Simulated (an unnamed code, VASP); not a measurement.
Ge in VASP and in the unnamed code

```
CELL_PARAMETERS angstrom
1.48805 -2.59469 0.00000
1.48805 2.59469 0.00000
0.00000 0.00000 4.72760
ATOMIC_POSITIONS crystal
Ge 0.33345 0.66655 0.25000
Ge 0.66655 0.33345 0.75000
```

Alike in both runs: task relaxation of cell and atoms; functional RPBE; dispersion D4; k mesh 10 × 10 × 6; occupations fermi-dirac, width 0.05 eV; no spin polarisation.

|  | VASP | unnamed code |
| --- | --- | --- |
| version | VASP 6.6.1 | unnamed code |
| potentials or method | VASP PAW PBE potentials, release 64 (Ge_d) | unnamed-code PAW |
| plane-wave cutoff (eV) | 620 | 420 |
| valence electrons in the cell | 28 | 28 |

VASP gave:

| Quantity | Value |
| --- | --- |
| gap on the k mesh at the Fermi level, each at its own relaxed structure (eV) | none |
| relaxed volume (Å³/atom) | 18.20 |
| relaxed length of the cell vector where the two differ most in proportion (Å) | 4.807 |

Q: Estimate the unnamed code's values.

A: gap on the k mesh at the Fermi level, each at its own relaxed structure (eV): none; relaxed volume (Å³/atom): 18.18; relaxed length of the cell vector where the two differ most in proportion (Å): 5.203.

VASP's potentials were made for PBE, not for RPBE. A gap of «none» marks a metal or a gap that the smearing closes.

Noted on the unnamed code's run: the plane-wave basis is chosen anew once the cell has moved, so the energies of steps on either side of that aren't comparable.

How long it took:

|  | VASP | unnamed code |
| --- | --- | --- |
| wall time | not given | 35 s |
| run on | 4 cores (one MPI rank each) | 2 threads |
| processor | AMD EPYC 7R13 (Zen 3) | Arm Neoverse V2 |
| launch command | `mpirun -np 4 vasp_std > vasp.out` | `dft run input.yaml --threads 2 --pin off --max-ram 5632MiB --backend cpu --events-out ev --progress --plain --runs-dir out` |

Each time is that of a single run on a shared host, so it is rough. The unnamed code's time covers its whole relaxation, of 19 steps. The unnamed code was a development build. These times show the scale of the cost.
